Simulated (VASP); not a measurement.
# CdS in VASP: a series of runs

CdS is run at these levels: LDA; tasks: single point.

Everything below comes from runs of VASP 6.6.1. Logs are shortened: lines on timing, memory, paths and dates and some standing lists are left out, and cuts for length are marked.

**1. The cell of the first run**

The structure is hexagonal, space group P6_3mc (No. 186). Conventional cell: a = 4.074 Å, b = 4.074 Å, c = 6.639 Å, α = 90.00°, β = 90.00°, γ = 120.00°. Cd (site symmetry 3m) has 4 S at 2.49 to 2.50 Å within 3.3 Å. S (site symmetry 3m) has 4 Cd at 2.49 to 2.50 Å within 3.3 Å.

**2. Single point, LDA**

INCAR

```
SYSTEM = CdS
ALGO = Normal
EDIFF = 1E-6
ENCUT = 500
GGA_COMPAT = .False.
ISIF = 2
ISMEAR = 0
LASPH = .True.
LCHARG = .False.
LREAL = .False.
LWAVE = .False.
NBANDS = 46
NELM = 120
PREC = Accurate
SIGMA = 0.1
```

KPOINTS

```
k-points
0
Gamma
  4 4 4
  0 0 0
```

POSCAR

```
CdS
1.0
    4.0738980046      0.0000000000      0.0000000000
    0.0000000000      6.6385795572      0.0000000000
    0.0000000000      0.0000000000      7.0561982941
Cd S
4 4
Direct
    0.5000000000      0.0000000000      0.0000000000
    1.0000000000      0.5000000000      0.1666767000
    1.0000000000      0.0000000000      0.5000021000
    0.5000000000      0.5000000000      0.6666648000
    0.5000000000      0.6230000000      0.0000000000
    1.0000000000      0.1230000000      0.1666767000
    1.0000000000      0.6230000000      0.5000021000
    0.5000000000      0.1230000000      0.6666648000
```

Potentials or basis: VASP PAW LDA potentials, release 64 (Cd, S).

Started as:

```console
> cat potpaw_LDA.64/Cd/POTCAR potpaw_LDA.64/S/POTCAR > POTCAR
> mpirun -np 1 vasp_std > vasp.out
```

OUTCAR:

```text
SYSTEM = CdS
   EDIFF = 1E-6
   ENCUT = 500
   ISIF = 2
   ISMEAR = 0
   LASPH = .True.
   LREAL = .False.
   NELM = 120
   PREC = Accurate

 ion  position               nearest neighbor table
   1  0.500  0.000  0.000-   8 2.49   6 2.49   6 2.49   5 2.50
   2  0.000  0.500  0.167-   7 2.49   5 2.49   5 2.49   6 2.50
   3  0.000  0.000  0.500-   6 2.49   8 2.49   8 2.49   7 2.50
   4  0.500  0.500  0.667-   7 2.49   7 2.49   5 2.49   8 2.50
   5  0.500  0.623  0.000-   4 2.49   2 2.49   2 2.49   1 2.50
   6  0.000  0.123  0.167-   3 2.49   1 2.49   1 2.49   2 2.50
   7  0.000  0.623  0.500-   2 2.49   4 2.49   4 2.49   3 2.50
   8  0.500  0.123  0.667-   3 2.49   3 2.49   1 2.49   4 2.50

  LATTYP: Found a simple orthorhombic cell.
 ALAT       =     4.0738980046
 B/A-ratio  =     1.6295399516
 C/A-ratio  =     1.7320507990

  Lattice vectors:

 A1 = (   4.0738980046,   0.0000000000,   0.0000000000)
 A2 = (   0.0000000000,   6.6385795572,   0.0000000000)
 A3 = (   0.0000000000,   0.0000000000,   7.0561982941)

Analysis of symmetry for initial positions (statically):
=====================================================================
 Subroutine PRICEL returns:
 Original cell was already a primitive cell.

 Routine SETGRP: Setting up the symmetry group for a
 simple orthorhombic supercell.

 Subroutine GETGRP returns: Found  4 space group operations
 (whereof  2 operations were pure point group operations)
 out of a pool of  8 trial point group operations.

The static configuration has the point symmetry C_1h.
 The point group associated with its full space group is C_2v.

Analysis of symmetry for dynamics (positions and initial velocities):
=====================================================================
 Subroutine PRICEL returns:
 Original cell was already a primitive cell.

 Routine SETGRP: Setting up the symmetry group for a
 simple orthorhombic supercell.

 Subroutine GETGRP returns: Found  4 space group operations
 (whereof  2 operations were pure point group operations)
 out of a pool of  8 trial point group operations.

The dynamic configuration has the point symmetry C_1h.
 The point group associated with its full space group is C_2v.

 Subroutine INISYM returns: Found  4 space group operations
 (whereof  2 operations are pure point group operations),
 and found     1 'primitive' translations

----------------------------------------------------------------------------------------

                                     Primitive cell

  volume of cell :     190.8341

  direct lattice vectors                    reciprocal lattice vectors
     4.073898005  0.000000000  0.000000000     0.245465154  0.000000000  0.000000000
     0.000000000  6.638579557  0.000000000     0.000000000  0.150634634  0.000000000
     0.000000000  0.000000000  7.056198294     0.000000000  0.000000000  0.141719373

  length of vectors
     4.073898005  6.638579557  7.056198294     0.245465154  0.150634634  0.141719373

  position of ions in fractional coordinates (direct lattice)
     0.500000000  0.000000000  0.000000000
     0.000000000  0.500000000  0.166676700
     0.000000000  0.000000000  0.500002100
     0.500000000  0.500000000  0.666664800
     0.500000000  0.623000000  0.000000000
     0.000000000  0.123000000  0.166676700
     0.000000000  0.623000000  0.500002100
     0.500000000  0.123000000  0.666664800

  ion indices of the primitive-cell ions
   primitive index   ion index
                 1           1
                 2           2
                 3           3
                 4           4
                 5           5
                 6           6
                 7           7
                 8           8

----------------------------------------------------------------------------------------

 KPOINTS: k-points

Automatic generation of k-mesh.
 Grid dimensions read from file:
 generate k-points for:    4    4    4

 Generating k-lattice:

  Cartesian coordinates                     Fractional coordinates (reciprocal lattice)
     0.061366288  0.000000000  0.000000000     0.250000000  0.000000000  0.000000000
     0.000000000  0.037658658  0.000000000     0.000000000  0.250000000  0.000000000
     0.000000000  0.000000000  0.035429843     0.000000000  0.000000000  0.250000000

  Length of vectors
     0.061366288  0.037658658  0.035429843

  Shift w.r.t. Gamma in fractional coordinates (k-lattice)
     0.000000000  0.000000000  0.000000000

 Subroutine IBZKPT returns following result:
 ===========================================

 Found     27 irreducible k-points:

 Following reciprocal coordinates:
            Coordinates               Weight
  0.000000  0.000000  0.000000      1.000000
  0.250000  0.000000  0.000000      2.000000
  0.500000  0.000000  0.000000      1.000000
  0.000000  0.250000  0.000000      2.000000
  0.250000  0.250000  0.000000      4.000000
  0.500000  0.250000  0.000000      2.000000
[... 16 lines left out ...]
  0.250000  0.250000  0.500000      4.000000
  0.500000  0.250000  0.500000      2.000000
 [... further k-points ...]
   k-points           NKPTS =     27   k-points in BZ     NKDIM =     27   number of bands    NBANDS=     46
   number of dos      NEDOS =    301   number of ions     NIONS =      8
   total plane-waves  NPLWV =  77760
   dimension x,y,z NGX =    30 NGY =   48 NGZ =   54
   dimension x,y,z NGXF=    60 NGYF=   96 NGZF=  108
   ions per type =               4   4
   NGX,Y,Z   is equivalent  to a cutoff of  12.24, 12.02, 12.72 a.u.
   NGXF,Y,Z  is equivalent  to a cutoff of  24.48, 24.04, 25.45 a.u.
 SYSTEM =  CdS
   PREC   = accura    normal or accurate (medium, high low for compatibility)
   ISTART =      0    job   : 0-new  1-cont  2-samecut
   ICHARG =      2    charge: 1-file 2-atom 10-const
   ISPIN  =      1    spin polarized calculation?
   LNONCOLLINEAR =      F non collinear calculations
   LSORBIT =      F    spin-orbit coupling
   LASPH  =      T    aspherical Exc in radial PAW
   ENCUT  =  500.0 eV  36.75 Ry    6.06 a.u.   7.43 12.10 12.87*2*pi/ulx,y,z
   NELM   =    120;   NELMIN=  2; NELMDL= -5     # of ELM steps
   EDIFF  = 0.1E-05   stopping-criterion for ELM
   LREAL  =      F    real-space projection
   EDIFFG = 0.1E-04   stopping-criterion for IOM
   NSW    =      0    number of steps for IOM
   IBRION =     -1    ionic relax: 0-MD 1-quasi-New 2-CG
   NFREE  =      0    steps in history (QN), initial steepest desc. (CG)
   ISIF   =      2    stress and relaxation
   ISYM   =      2    0-nonsym 1-usesym 2-fastsym
   POTIM  = 0.5000    time-step for ionic-motion
   TEBEG  =    0.0;   TEEND  =   0.0 temperature during run
   PSTRESS=    0.0 pullay stress
   NELECT =      72.0000    total number of electrons
   NUPDOWN=      -1.0000    fix difference up-down
   EMIN   =  10.00;   EMAX   =-10.00  energy-range for DOS
   EFERMI =   0.00;   METHOD = LEGACY
   ISMEAR =     0;   SIGMA  =   0.10  broadening in eV -4-tet -1-fermi 0-gaus
   EFERMI_NEDOS =   21; number of points for ismear=-14 and -15
   IALGO  =     38    algorithm
   IMIX   =      4    mixing-type and parameters
     AMIX     =   0.40;   BMIX     =  1.00
     AMIX_MAG =   1.60;   BMIX_MAG =  1.00
  volume/ion in A,a.u.               =      23.85       160.98
  Fermi-wavevector in a.u.,A,eV,Ry     =   1.182952  2.235454 19.039645  1.399374
  Thomas-Fermi vector in A             =   2.319196
   LORBIT       =      0    0 simple, 1 ext, 2 COOP (PROOUT), +10 PAW based schemes
   GGA     = CA    functional components
   LHFCALC =     F    Hartree Fock is set to
   AEXX    =    0.0000 exact exchange contribution
   IVDW    =     0    specifies the selected vdW correction
   LEPSILON=     F    determine dielectric tensor
   LRPA    =     F    only Hartree local field effects (RPA)
 non-spin polarized calculation
 Gauss-broadening in eV      SIGMA  =   0.10
  energy-cutoff  :      500.00
  volume of cell :      190.83
 maximum number of plane-waves:      4868
 NGX is ok and might be reduce to    30

 number of electron      71.9999993 magnetization

 Free energy of the ion-electron system (eV)
  ---------------------------------------------------
  ext. energy  EPLUGINS =         0.00000000
  ---------------------------------------------------
  free energy    TOTEN  =       -29.60730424 eV

  energy without entropy =      -29.60730424  energy(sigma->0) =      -29.60730424

 E-fermi :   1.9178     XC(G=0):  -9.7583

 val. band max:        1.4845204193   @ k =   0.0000   0.0000   0.0000
 cond. band min:       2.5376785931   @ k =   0.0000   0.0000   0.0000
 fundamental gap:      1.0531581738
 Fermi energy:         1.9178189733

 k-point     1 :       0.0000    0.0000    0.0000
  band No.  band energies     occupation
      1     -11.1301      2.00000
      2     -10.6517      2.00000
      3     -10.6433      2.00000
      4     -10.4999      2.00000
      5      -6.4329      2.00000
      6      -6.4311      2.00000
[... 38 lines left out ...]
     45       8.0525      0.00000
     46       8.3618      0.00000

 k-point     2 :       0.2500    0.0000    0.0000
  band No.  band energies     occupation
      1     -10.9569      2.00000
      2     -10.5773      2.00000
      3     -10.5711      2.00000
      4     -10.5148      2.00000
      5      -6.3744      2.00000
      6      -6.3706      2.00000
[... 38 lines left out ...]
     45       8.4026      0.00000
     46       8.4673      0.00000

 k-point     3 :       0.5000    0.0000    0.0000
  band No.  band energies     occupation
      1     -10.6545      2.00000
      2     -10.6534      2.00000
      3     -10.5015      2.00000
      4     -10.5006      2.00000
      5      -6.3512      2.00000
      6      -6.3508      2.00000
[... 1018 lines left out ...]
     45       8.1346      0.00000
     46       8.1348      0.00000

 k-point    24 :       0.5000    0.2500    0.5000
  band No.  band energies     occupation
      1     -10.6238      2.00000
      2     -10.6227      2.00000
      3     -10.5160      2.00000
      4     -10.5150      2.00000
      5      -6.3297      2.00000
      6      -6.3293      2.00000
[... 38 lines left out ...]
     45       8.7596      0.00000
     46       8.7597      0.00000

 [... further k-points ...]

------------------------ aborting loop because EDIFF is reached ----------------------------------------

  FORCE on cell =-STRESS in cart. coord.  units (eV):
  Direction    XX          YY          ZZ          XY          YZ          ZX
  --------------------------------------------------------------------------------------
  -------------------------------------------------------------------------------------
  Total        0.9432914      0.4003541      0.7221705      0.0000000      0.0000000      0.0000000
  in kB        7.9195475      3.3612343      6.0630933      0.0000000      0.0000000      0.0000000
  external PRESSURE =       5.7812917 kB  Pullay stress =       0.0000000 kB

 VOLUME and BASIS-vectors are now :
 -----------------------------------------------------------------------------
  energy-cutoff  :      500.00
  volume of cell :      190.83
      direct lattice vectors                 reciprocal lattice vectors
     4.073898005  0.000000000  0.000000000     0.245465154  0.000000000  0.000000000
     0.000000000  6.638579557  0.000000000     0.000000000  0.150634634  0.000000000
     0.000000000  0.000000000  7.056198294     0.000000000  0.000000000  0.141719373

 POSITION                                       TOTAL-FORCE (eV/Angst)
 -----------------------------------------------------------------------------------
      2.03695      0.00000      0.00000         0.000000     -0.039214     -0.006217
      0.00000      3.31929      1.17610         0.000000     -0.039214      0.006217
      0.00000      0.00000      3.52811         0.000000     -0.039341     -0.006514
      2.03695      3.31929      4.70412         0.000000     -0.039341      0.006514
      2.03695      4.13584      0.00000         0.000000      0.039226     -0.004432
      0.00000      0.81655      1.17610         0.000000      0.039226      0.004432
      0.00000      4.13584      3.52811         0.000000      0.039329     -0.004795
      2.03695      0.81655      4.70412         0.000000      0.039329      0.004795
 -----------------------------------------------------------------------------------
    total drift:                                0.000000     -0.000284     -0.059967

  FREE ENERGIE OF THE ION-ELECTRON SYSTEM (eV)
  ---------------------------------------------------
  free  energy   TOTEN  =       -29.6073042385 eV

  energy  without entropy=      -29.6073042385  energy(sigma->0) =      -29.60730424
```

Run time: 8 min. Hardware: 1 thread of Oxide Virtual Turin-like, shared host; peak memory 0.28 GiB.

What came out:

```
Free energy            : -29.6073 eV
Pressure               : 0.6 GPa
Largest force          : 0.040 eV/Å
Band gap on the k mesh : 1.05 eV
```

Forces on the atoms (eV/Å):
```
Cd   0.000 -0.039 -0.006
Cd   0.000 -0.039  0.006
Cd   0.000 -0.039 -0.007
Cd   0.000 -0.039  0.007
S    0.000  0.039 -0.004
S    0.000  0.039  0.004
S    0.000  0.039 -0.005
S    0.000  0.039  0.005
```

Stress tensor (GPa, compression positive):
```
0.79 0.00 0.00
0.00 0.34 0.00
0.00 0.00 0.61
```

[end of part 1 of 2]
